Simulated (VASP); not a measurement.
Write the native input for VASP 6.6.1 that does the following.

| Item | Value |
| --- | --- |
| Task | relaxation of cell and atoms |
| Functional | r2SCAN |
| Potentials or basis | VASP PAW PBE potentials, release 64 (Al) |
| Cutoff | 550 eV |
| k mesh | 9 × 9 × 9 |
| Occupations | gaussian, width 0.1 eV |
| Spin | no spin polarisation |
| Dipole correction | no |
| Further INCAR settings | ALGO = Normal; EDIFF = 1e-07; IBRION = 2; EDIFFG = -0.03; NSW = 80; ISIF = 3 |

Crystal: Al.

```
Al
1.0
     0.00000    2.02481    2.02481
     2.02481    0.00000    2.02481
     2.02481    2.02481    0.00000
Al
1
Direct
  0.00000 0.00000 0.00000
```

The input as run:

POSCAR

```
Al
1.0
    0.0000000000      2.0248050000      2.0248050000
    2.0248050000      0.0000000000      2.0248050000
    2.0248050000      2.0248050000      0.0000000000
Al
1
Direct
    0.0000000000      0.0000000000      0.0000000000
```

INCAR.step1

```
SYSTEM = Al
PREC = Accurate ; ENCUT = 550
ISMEAR = 0 ; SIGMA = 0.1
LREAL = .FALSE. ; LASPH = .TRUE.
NELM = 120 ; GGA = PE
ALGO = Normal ; EDIFF = 1E-5
LWAVE = .TRUE. ; LCHARG = .FALSE.
GGA_COMPAT = .FALSE. ; IBRION = 2
ISIF = 3 ; EDIFFG = -0.005
NELMIN = 4 ; NSW = 100
```

INCAR.step2

```
SYSTEM = Al
PREC = Accurate ; ENCUT = 550
EDIFF = 1E-7 ; ISMEAR = 0
SIGMA = 0.1 ; LREAL = .FALSE.
LASPH = .TRUE. ; NELM = 120
ALGO = Normal ; ISIF = 3
LWAVE = .FALSE. ; LCHARG = .FALSE.
METAGGA = R2SCAN ; LMIXTAU = .TRUE.
IBRION = 2 ; NSW = 80
EDIFFG = -0.03 ; ISTART = 1
GGA_COMPAT = .FALSE. ; NELMIN = 4
```

KPOINTS

```
Automatic mesh
0
G
  9 9 9
  0 0 0
```

Potentials or basis: VASP PAW PBE potentials, release 64 (Al).

Launch:

```bash
$ cat potpaw_PBE.64/Al/POTCAR > POTCAR
$ cp INCAR.step1 INCAR
$ mpirun -np 1 vasp_std > vasp.out
$ cp INCAR.step2 INCAR
$ mpirun -np 1 vasp_std > vasp.out
```

Results of the run:

```json
{
 "Relaxed volume": "15.88 Å³/atom",
 "Relaxed cell": "a = 2.822 Å, b = 2.822 Å, c = 2.822 Å, α = 60.00°, β = 60.00°, γ = 60.00°",
 "Space group after relaxing (to 0.1 Å)": "Fm-3m (No. 225)",
 "Energy gained by relaxing": "8.1 meV/atom",
 "Ionic steps": "3",
 "Pressure after relaxing": "0.0 GPa",
 "Band gap on the k mesh": "zero (an odd number of electrons rules out a gap without spin polarisation)"
}
```

Caveat: the PAW data sets were made with another functional, which shifts forces and pressure a little.

Wall time 30 s on 1 thread of Intel(R) Xeon(R) Processor (Emerald Rapids), on a shared host, peak memory 0.14 GiB.
